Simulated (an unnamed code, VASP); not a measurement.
# Two plane-wave programs on Sn5H

The input INCAR:

```
SYSTEM = Sn5H
PREC     = Accurate       ! precision mode
ENCUT    = 600            ! plane-wave cutoff, eV
EDIFF    = 1E-6           ! SCF threshold, eV
ISMEAR   = 0              ! smearing method
SIGMA    = 0.1            ! smearing width, eV
LREAL    = .FALSE.        ! projectors in reciprocal space
LASPH    = .TRUE.         ! aspherical terms in the spheres
NELM     = 60             ! most SCF steps
ALGO     = Normal         ! electronic algorithm
ISIF     = 3              ! what is computed and relaxed
LWAVE    = .FALSE.        ! write WAVECAR
LCHARG   = .FALSE.        ! write CHGCAR
GGA      = PE             ! functional
IBRION   = 2              ! ionic algorithm
NSW      = 100            ! ionic steps
EDIFFG   = -0.01          ! ionic threshold
```

The input KPOINTS:

```
Automatic mesh
0
G
  6 6 6
  0 0 0
```

File POSCAR:

```
Sn5H
1.0
    2.7703450094      1.5994594369      5.5052067790
   -2.7703450094      1.5994594369      5.5052067790
    0.0000000000     -3.1989188738      5.5052067790
Sn H
5 1
Direct
    0.0000000000      0.0000000000      0.0000000000
    0.8190103424      0.8190103424      0.8190103424
    0.1809896576      0.1809896576      0.1809896576
    0.6211331766      0.6211331766      0.6211331766
    0.3788668234      0.3788668234      0.3788668234
    0.5000000000      0.5000000000      0.5000000000
```

Input for the unnamed code:

```yaml
crystal:
  lattice:
    - [2.7703450094, 1.5994594369, 5.505206779]
    - [-2.7703450094, 1.5994594369, 5.505206779]
    - [0.0, -3.1989188738, 5.505206779]
  atoms:
    - { symbol: Sn, position: [0.0, 0.0, 0.0] }
    - { symbol: Sn, position: [0.8190103424, 0.8190103424, 0.8190103424] }
    - { symbol: Sn, position: [0.1809896576, 0.1809896576, 0.1809896576] }
    - { symbol: Sn, position: [0.6211331766, 0.6211331766, 0.6211331766] }
    - { symbol: Sn, position: [0.3788668234, 0.3788668234, 0.3788668234] }
    - { symbol: H, position: [0.5, 0.5, 0.5] }
basis:
  ecutwfc: 420
kpoints:
  mp_grid: { grid: [6, 6, 6] }
hamiltonian:
  xc: pbe
scf:
  occupations: { method: gaussian, width: 0.1 }
output:
  forces: true
  stress: true
  eigenvalues: true
relax:
  adjacent_minimum: "off"
  f_tol: 0.01
  max_steps: 80
  cell: { stress_tol: 0.05 }
```

Alike in both runs: task relaxation of cell and atoms; functional PBE; k mesh 6 × 6 × 6; occupations gaussian, width 0.1 eV; no spin polarisation.

|  | VASP | unnamed code |
| --- | --- | --- |
| version | VASP 6.6.1 | unnamed code |
| potentials or method | VASP PAW PBE potentials, release 64 (Sn_d, H) | scalar-relativistic, plane waves, PAW |
| plane-wave cutoff (eV) | 600 | 420 |
| valence electrons in the cell | 71 | 71 |

|  | VASP | unnamed code | unnamed code less VASP |
| --- | --- | --- | --- |
| gap on the k mesh at the Fermi level, each at its own relaxed structure (eV) | none | none | - |
| relaxed volume (Å³/atom) | 24.07 | 24.07 | +0.004 |
| relaxed length of the cell vector where the two differ most in proportion (Å) | 6.437 | 6.437 | 0.0000 |

A gap of «none» marks a metal or a gap that the smearing closes.

Cost of the runs:

|  | unnamed code | VASP |
| --- | --- | --- |
| wall time | 47 s | not given |
| run on | 1 thread | 1 core |
| processor | Arm Neoverse V1 | Intel Xeon Platinum 8488C (Sapphire Rapids) |
| launch command | `dft run input.yaml --threads 1 --pin off --max-ram 2560MiB --backend cpu --events-out ev --progress --plain --runs-dir out` | `mpirun -np 1 vasp_std > vasp.out` |

Each time is that of a single run on a host shared with other jobs, which can slow it. The unnamed code's time covers its whole relaxation, of 4 steps. The unnamed code was a development build.
